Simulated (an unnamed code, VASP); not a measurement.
# Two plane-wave programs on Ti2C

```
CELL_PARAMETERS angstrom
1.47612 0.89009 4.83792
-1.57168 0.90065 4.86655
-0.03864 -1.78689 4.85152
ATOMIC_POSITIONS crystal
Ti 0.24969 0.23622 0.26225
Ti 0.75437 0.75129 0.75479
C 0.51251 0.50619 0.49726
```

Change from the starting cell: kmesh displaced: [1, 1, 1] Gamma-centred.

Alike in both runs: task single point; functional r2SCAN; k mesh 1 × 1 × 1; occupations gaussian, width 0.1 eV; no spin polarisation.

```csv
,VASP,unnamed code
version,VASP 6.6.1,unnamed code
potentials or method,"VASP PAW PBE potentials, release 64 (Ti_sv, C), cutoff 520 eV","scalar-relativistic, plane waves, PAW"
valence electrons in the cell,28,28
```

```tsv
	VASP	unnamed code	unnamed code less VASP
gap on the k mesh at the Fermi level (eV)	0.10	0.10	+0.004
least direct gap on the mesh (eV)	0.10	0.10	+0.004
pressure (GPa)	15.0	14.3	-0.69
traceless stress, the component that is largest in VASP (GPa)	-53.65	-53.58	+0.066
rms of the force components (eV/Å)	3.327	3.366	+0.0389
```

VASP's potentials were made for PBE, not for r2SCAN. Atom by atom the forces differ by 0.039 eV/Å (rms over components). The functional is the same, so the differences come from potentials, cutoffs and numerics.

The k mesh is coarse, so the values compare programs but aren't converged.

Cost of the runs:

|  | VASP | unnamed code |
| --- | --- | --- |
| wall time | not given | 5.4 s |
| run on | 1 core | 1 thread |
| processor | Intel Xeon Platinum 8488C (Sapphire Rapids) | Arm Neoverse V1 |
| launch command | `mpirun -np 1 vasp_gam > vasp.out` | `dft run input.yaml --threads 1 --pin off --max-ram 2560MiB --backend cpu --events-out ev --progress --plain --runs-dir out` |

Each time is that of a single run on a shared host, so it is rough. A time includes anything else that the run computed. The unnamed code was a development build. These times show the scale of the cost.
